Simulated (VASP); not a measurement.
Here is a VASP 6.6.1 calculation.

Contents of INCAR:

```
  ALGO = Fast
  DIPOL = 0.5 0.5 0.492
  EDIFF = 1E-6
  EDIFFG = -0.03
  ENCUT = 520
  GGA = PS
  IBRION = 2
  IDIPOL = 3
  ISIF = 2
  ISMEAR = 0
  KPAR = 4
  LASPH = True
  LCHARG = False
  LDIPOL = True
  LREAL = False
  LWAVE = False
  NELM = 100
  NSW = 90
  PREC = Accurate
  SIGMA = 0.1
```

KPOINTS

```
k-points
0
Gamma
  7 7 1
```

File POSCAR:

```
Ca4F
1.0
    4.3230137468      0.0000000000      0.0000000000
    0.0000000000      4.3230137468      0.0000000000
    0.0000000000      0.0000000000     25.4845206202
Ca F
4 1
Selective dynamics
Direct
    0.5000000000      0.5000000000      0.3335358011  F F F
    0.0000000000      0.0000000000      0.4183522630  F F F
    0.5000000000      0.5000000000      0.5001028185  T T T
    0.0000000000      0.0000000000      0.5868894074  T T T
    0.0000000000      0.5000000000      0.6214201727  T T T
```

Potentials or basis: VASP PAW PBE potentials, release 64 (Ca_sv, F).

Run with:

```sh
$ cat potpaw_PBE.64/Ca_sv/POTCAR potpaw_PBE.64/F/POTCAR > POTCAR
$ mpirun -np 4 vasp_std > vasp.out
```

(1) What does it give for the energy gained by relaxing?

(2) What does it give for the band gap on the k mesh?

## Answers

(1) 32.8 meV/atom.

(2) zero (an odd number of electrons rules out a gap without spin polarisation).

Timing: the PBEsol relaxation behind this (5 atoms in its input) took 12 min on 4 MPI ranks of virtual AMD Turin. The host was shared with other jobs.
